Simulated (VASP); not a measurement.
System: RuIF, a slab with vacuum.

```
CELL_PARAMETERS angstrom
3.72039 0.00000 0.00000
-1.86019 3.22195 0.00000
0.00000 0.00000 29.57679
ATOMIC_POSITIONS crystal
Ru 0.00000 0.00000 0.30836
F 0.33333 0.66667 0.34089
I 0.66667 0.33333 0.26363
```

Base run:

```yaml
Program: VASP 6.6.1
Functional: r2SCAN
Potentials_or_basis: VASP PAW PBE potentials, release 64 (Ru_pv, F, I)
Cutoff: 520 eV
k_mesh: 12 × 12 × 1
Occupations: gaussian, width 0.01 eV
Spin: no spin polarisation
```

Its results: band gap on the k mesh 1.33 eV (least direct gap 1.48 eV); largest force 0.036 eV/Å.

Task: The run is repeated on the same cell with these changes: functional from r2SCAN to PBE. What comes out?

Result: Band gap on the k mesh 1.04 eV (least direct gap 1.22 eV); largest force 0.277 eV/Å.

Caveats: spin-orbit coupling is left out, which moves the levels of the heavy elements; the PAW data sets were made with another functional, which shifts forces and pressure a little (at least some runs).

A k mesh can miss the band edges.

Wall-clock times with 3 atoms in the input: PBE single point, 4.3 min; r2SCAN single point, 15 min. They ran on one MPI rank of AMD EPYC 7R43 (Zen 3). Launch command: `mpirun -np 1 vasp_std > vasp.out`. This isn't a like-for-like benchmark. The hosts were shared with other jobs.
